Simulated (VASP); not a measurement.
# MoF (P4/mmm) in VASP: notebook, part 2 of 2

VASP 6.6.1.

### 3 Relaxation of cell and atoms, PBE

This run uses another cell than the first one, of 12.92 Å³/atom.

File INCAR:

```
SYSTEM = MoF
ALGO = Normal ; EDIFF = 1E-7
EDIFFG = -0.01 ; ENCUT = 600
GGA = PE ; IBRION = 2
ISIF = 3 ; ISMEAR = 0
LASPH = .TRUE. ; LCHARG = .FALSE.
LREAL = .FALSE. ; LWAVE = .FALSE.
NELM = 100 ; NSW = 100
PREC = Accurate ; SIGMA = 0.1
```

File KPOINTS:

```
k-points
0
G
  18 18 22
  0 0 0
```

File POSCAR:

```
MoF
1.0
    3.2210971332      0.0000000000      0.0000000000
    0.0000000000      3.2210971332      0.0000000000
    0.0000000000      0.0000000000      2.4909819166
Mo F
1 1
Direct
    0.0000000000      0.0000000000      0.0000000000
    0.5000000000      0.5000000000      0.5000000000
```

Potentials or basis: VASP PAW PBE potentials, release 64 (Mo_sv, F).

On the command line:

```sh
$ cat potpaw_PBE.64/Mo_sv/POTCAR potpaw_PBE.64/F/POTCAR > POTCAR
$ mpirun -np 1 vasp_std > vasp.out
```

OUTCAR:

```text
SYSTEM = MoF
   EDIFF = 1E-7
   EDIFFG = -0.01
   ENCUT = 600
   GGA = PE
   IBRION = 2
   ISIF = 3
   ISMEAR = 0
   LASPH = .TRUE.
   LREAL = .FALSE.
   NELM = 100
   NSW = 100
   PREC = Accurate

 ion  position               nearest neighbor table
   1  0.000  0.000  0.000-   2 2.60   2 2.60   2 2.60   2 2.60   2 2.60   2 2.60   2 2.60   2 2.60

   2  0.500  0.500  0.500-   1 2.60   1 2.60   1 2.60   1 2.60   1 2.60   1 2.60   1 2.60   1 2.60

  LATTYP: Found a simple tetragonal cell.
 ALAT       =     3.2210971332
 C/A-ratio  =     0.7733333748

  Lattice vectors:

 A1 = (   3.2210971332,   0.0000000000,   0.0000000000)
 A2 = (   0.0000000000,   3.2210971332,   0.0000000000)
 A3 = (   0.0000000000,   0.0000000000,   2.4909819166)

Analysis of symmetry for initial positions (statically):
=====================================================================
 Subroutine PRICEL returns:
 Original cell was already a primitive cell.

 Routine SETGRP: Setting up the symmetry group for a
 simple tetragonal supercell.

 Subroutine GETGRP returns: Found 16 space group operations
 (whereof 16 operations were pure point group operations)
 out of a pool of 16 trial point group operations.

The static configuration has the point symmetry D_4h.

Analysis of symmetry for dynamics (positions and initial velocities):
=====================================================================
 Subroutine PRICEL returns:
 Original cell was already a primitive cell.

 Routine SETGRP: Setting up the symmetry group for a
 simple tetragonal supercell.

 Subroutine GETGRP returns: Found 16 space group operations
 (whereof 16 operations were pure point group operations)
 out of a pool of 16 trial point group operations.

The dynamic configuration has the point symmetry D_4h.

 Subroutine INISYM returns: Found 16 space group operations
 (whereof 16 operations are pure point group operations),
 and found     1 'primitive' translations

[... 140 lines left out ...]
  ext. energy  EPLUGINS =         0.00000000
  ---------------------------------------------------
  free energy    TOTEN  =       -12.21336595 eV

  energy without entropy =      -12.20147216  energy(sigma->0) =      -12.20741905

------------------------ aborting loop because EDIFF is reached ----------------------------------------

  FORCE on cell =-STRESS in cart. coord.  units (eV):
  Direction    XX          YY          ZZ          XY          YZ          ZX
  --------------------------------------------------------------------------------------
  -------------------------------------------------------------------------------------
  Total        0.2672687      0.2672687     -0.8706582      0.0000000      0.0000000     -0.0000000
  in kB       16.5683987     16.5683987    -53.9734375      0.0000000      0.0000000     -0.0000000
  external PRESSURE =      -6.9455467 kB  Pullay stress =       0.0000000 kB
[... 167 lines left out ...]
--------------------------------------- Ionic step        6  -------------------------------------------

 number of electron      21.0000000 magnetization

 Free energy of the ion-electron system (eV)
  ---------------------------------------------------
  ext. energy  EPLUGINS =         0.00000000
  ---------------------------------------------------
  free energy    TOTEN  =       -12.22711089 eV

  energy without entropy =      -12.21699663  energy(sigma->0) =      -12.22205376

 E-fermi :   8.7800     XC(G=0): -12.0990

 val. band max:        8.7762876281   @ k =   0.2778   0.2778   0.1364
 cond. band min:       8.7810511020   @ k =   0.2222   0.2222   0.1818
 fundamental gap:      0.0047634738
 Fermi energy:         8.7799756133

 k-point     1 :       0.0000    0.0000    0.0000
  band No.  band energies     occupation
      1     -52.5134      2.00000
      2     -26.5450      2.00000
      3     -26.5450      2.00000
      4     -25.2035      2.00000
      5     -16.2251      2.00000
      6       2.5369      2.00000
      7       2.5369      2.00000
      8       4.4132      2.00000
      9       4.6488      2.00000
     10       5.6691      2.00000
     11       6.8474      2.00000
     12       9.2406      0.00000
     13      12.0389      0.00000
     14      12.0389      0.00000
[... 377 lines left out ...]
      1     -52.5017      2.00000
      2     -26.7017      2.00000
      3     -26.5539      2.00000
      4     -25.1949      2.00000
      5     -16.0584      2.00000
      6       0.9075      2.00000
      7       1.9876      2.00000
      8       4.3659      2.00000
      9       4.9297      2.00000
     10       7.7553      2.00000
     11       9.1204      0.00000
     12      10.6071      0.00000
     13      11.8028      0.00000
     14      12.0358      0.00000

 [... further k-points ...]

------------------------ aborting loop because EDIFF is reached ----------------------------------------

  FORCE on cell =-STRESS in cart. coord.  units (eV):
  Direction    XX          YY          ZZ          XY          YZ          ZX
  --------------------------------------------------------------------------------------
  -------------------------------------------------------------------------------------
  Total        0.0006386      0.0006386     -0.0174620      0.0000000     -0.0000000      0.0000000
  in kB        0.0394697      0.0394697     -1.0793113      0.0000000     -0.0000000      0.0000000
  external PRESSURE =      -0.3334573 kB  Pullay stress =       0.0000000 kB
[... 17 lines left out ...]
  FREE ENERGIE OF THE ION-ELECTRON SYSTEM (eV)
  ---------------------------------------------------
  free  energy   TOTEN  =       -12.2271108896 eV

  energy  without entropy=      -12.2169966334  energy(sigma->0) =      -12.22205376

 reached required accuracy - stopping structural energy minimisation
```

CONTCAR:

```text
MoF
   1.00000000000000
     3.2598831289793813    0.0000000000000000   -0.0000000000000000
     0.0000000000000000    3.2598831289793813   -0.0000000000000000
    -0.0000000000000000   -0.0000000000000000    2.4392361089758401
  Mo              F
     1     1
Direct
     1.0000000000000000    0.0000000000000000    1.0000000000000000
     0.5000000000000000    0.5000000000000000    0.5000000000000000

  0.00000000E+00  0.00000000E+00  0.00000000E+00
  0.00000000E+00  0.00000000E+00  0.00000000E+00
```

Wall time 5.2 min (1 thread of Intel Xeon 6975P-C (Granite Rapids), shared host); peak memory 0.41 GiB.

Results:

```
Free energy                           : -12.2271 eV
Relaxed volume                        : 12.96 Å³/atom
Relaxed cell                          : a = 3.260 Å, b = 3.260 Å, c = 2.439 Å, α = 90.00°, β = 90.00°, γ = 90.00°
Space group after relaxing (to 0.1 Å) : P4/mmm (No. 123)
Energy gained by relaxing             : 6.9 meV/atom
Ionic steps                           : 6
Pressure after relaxing               : 0.0 GPa
Band gap on the k mesh                : zero (an odd number of electrons rules out a gap without spin polarisation)
```

Stress tensor (GPa, compression positive):
```
 0.00  0.00  0.00
 0.00  0.00  0.00
 0.00  0.00 -0.11
```

Step by step:
```
step  energy change (eV)  largest force (eV/Å)  pressure (GPa)  volume (Å³)
   1              0.0000                0.0000           -0.69        25.85
   2             -0.0122                0.0000            1.45        25.63
   3             -0.0122                0.0000            1.50        25.62
   4             -0.0135                0.0000           -0.51        26.03
   5             -0.0137                0.0000            0.08        25.91
   6             -0.0137                0.0000           -0.03        25.92
```

Final structure:
```
Mo F
1.0
     3.25988    0.00000    0.00000
     0.00000    3.25988    0.00000
     0.00000    0.00000    2.43924
Mo F
1 1
Cartesian
  3.2599 0.0000 2.4392
  1.6299 1.6299 1.2196
```

Levels at points of the mesh, in eV from the Fermi level:
| k point | band 7 | band 8 | band 9 | band 10 | band 11 | band 12 | band 13 | band 14 |
| --- | --- | --- | --- | --- | --- | --- | --- | --- |
| (0.00, 0.00, 0.00) | -6.24 | -4.37 | -4.13 | -3.11 | -1.93 | 0.46 | 3.26 | 3.26 |
| (0.50, 0.00, 0.00) | -6.86 | -4.44 | -3.81 | -0.51 | 1.29 | 2.99 | 3.04 | 3.33 |
| (0.50, 0.50, 0.00) | -7.19 | -4.30 | -3.87 | -0.86 | 1.50 | 2.73 | 2.73 | 5.75 |
| (0.00, 0.00, 0.50) | -6.28 | -6.28 | -1.23 | -0.81 | -0.81 | 1.46 | 1.80 | 5.01 |
| (0.50, 0.00, 0.50) | -6.41 | -5.62 | -3.14 | -1.94 | -1.02 | 0.44 | 3.51 | 8.54 |
| (0.50, 0.50, 0.50) | -7.59 | -7.59 | -0.78 | -0.78 | 1.40 | 2.23 | 4.72 | 7.51 |

Caveat: an odd number of electrons without spin polarisation forces a metal; a magnetic or distorted state may lie lower.
